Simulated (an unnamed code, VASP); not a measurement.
# One calculation of MgSe, two programs

```
Mg Se
1.0
     0.00000    2.96842    2.96842
     2.96842    0.00000    2.96842
     2.96842    2.96842    0.00000
Mg Se
1 1
Direct
  0.00000 0.00000 0.00000
  0.25000 0.25000 0.25000
```

Alike in both runs: task single point; functional PBEsol; k mesh 8 × 8 × 8; no spin polarisation.

|  | VASP | unnamed code |
| --- | --- | --- |
| version | VASP 6.6.1 | unnamed code |
| potentials or method | VASP PAW PBE potentials, release 64 (Mg, Se), cutoff 600 eV | scalar-relativistic, plane waves, PAW |
| occupations | gaussian, width 0.01 eV | fixed |
| valence electrons in the cell | 8 | 26 |

```csv
,VASP,unnamed code,unnamed code less VASP
gap on the k mesh at the Fermi level (eV),2.52,2.52,-0.002
least direct gap on the mesh (eV),2.52,2.52,-0.002
```

VASP's potentials were made for PBE, not for PBEsol, and the unnamed code warns of the same on its side. VASP's potentials hold 8 valence electrons a cell and the unnamed code's 26, so a difference there can come from the potentials and not from the codes.

Time and hardware:

|  | VASP | unnamed code |
| --- | --- | --- |
| wall time | not given | 0.5 s |
| run on | 1 core | 4 threads |
| processor | Intel Xeon 8259CL | AMD EPYC 9R45 (Zen 5) |
| launch command | `mpirun -np 1 vasp_std > vasp.out` | `dft run input.yaml --threads 4 --pin off --max-ram 10240MiB --backend cpu --events-out ev --progress --plain --runs-dir out` |

Each run was timed once on a host shared with other jobs, which can slow it. A time includes anything else that the run computed. The unnamed code was a development build. These times show the scale of the cost.
